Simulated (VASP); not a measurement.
The system is Li2ClF.

```xyz
4
Lattice="3.3431 0.0000 0.0000 0.0000 3.3431 0.0000 0.0000 0.0000 4.6013" Properties=species:S:1:pos:R:3 pbc="T T T"
F     0.0000    0.0000    0.0000
Li    0.0000    0.0000    2.3006
Li    1.6716    1.6716    0.0000
Cl    1.6716    1.6716    2.3006
```

Base run:

* Program: VASP 6.6.1
* Functional: r2SCAN
* Potentials or basis: VASP PAW PBE potentials, release 64 (F, Li_sv, Cl)
* Cutoff: 830 eV
* k mesh: 5 × 5 × 5
* Occupations: gaussian, width 0.01 eV
* Spin: no spin polarisation

Its results: band gap on the k mesh 7.71 eV (least direct gap 7.72 eV).

**Question.** The run is repeated on the same cell with these changes: functional from r2SCAN to PBE-based screened hybrid with 40 % exact exchange; cutoff from 830 eV to 520 eV; k mesh from 5 × 5 × 5 to 4 × 4 × 4. What comes out?

**Answer.** Band gap on the k mesh 8.94 eV.

Several settings changed at once.

Caveats: some runs use coarse meshes.

A k mesh can miss the band edges.

Of two timed runs behind this (inputs of 4 atoms), the shorter took 2.9 min of wall time and the longer 9.8 min, on one MPI rank of Intel Xeon 8481C or Intel Xeon Platinum 8559C (Emerald Rapids). For example: r2SCAN single point, 2.9 min. The hosts were shared, so the times are rough.
